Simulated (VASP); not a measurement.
Input of a VASP 6.6.1 run:

File INCAR:

```
SYSTEM = MgS
PREC = Accurate ; ENCUT = 600
EDIFF = 1E-6 ; ISMEAR = 0
SIGMA = 0.01 ; LREAL = .FALSE.
LASPH = .TRUE. ; NELM = 120
ALGO = Normal ; ISIF = 2
LWAVE = .FALSE. ; LCHARG = .FALSE.
NBANDS = 11 ; GGA_COMPAT = .FALSE.
```

KPOINTS

```
Automatic mesh
0
G
  6 6 6
  0 0 0
```

POSCAR

```
MgS
1.0
   -0.0267822529      2.5640583332      2.5640583332
    2.5640583332     -0.0267822529      2.5640583332
    2.5640583332      2.5640583332     -0.0267822529
Mg S
1 1
Direct
    0.0000000000      0.0000000000      0.0000000000
    0.5000000000      0.5000000000      0.5000000000
```

Potentials or basis: VASP PAW LDA potentials, release 64 (Mg, S).

Command:

```bash
$ cat potpaw_LDA.64/Mg/POTCAR potpaw_LDA.64/S/POTCAR > POTCAR
$ mpirun -np 1 vasp_std > vasp.out
```

Task: Estimate the pressure.

Result: -1.7 GPa.

Task: Predict the band gap on the k mesh.

Result: 2.51 eV (least direct gap 3.61 eV).

Stress tensor (GPa, compression positive):
```
-1.74  0.57  0.57
 0.57 -1.74  0.57
 0.57  0.57 -1.74
```

A k mesh can miss the band edges.

Run time: the LDA single point behind this (2 atoms in its input) took 16 s (wall time) on one MPI rank of Intel Xeon 8481C. The host was shared with other jobs.
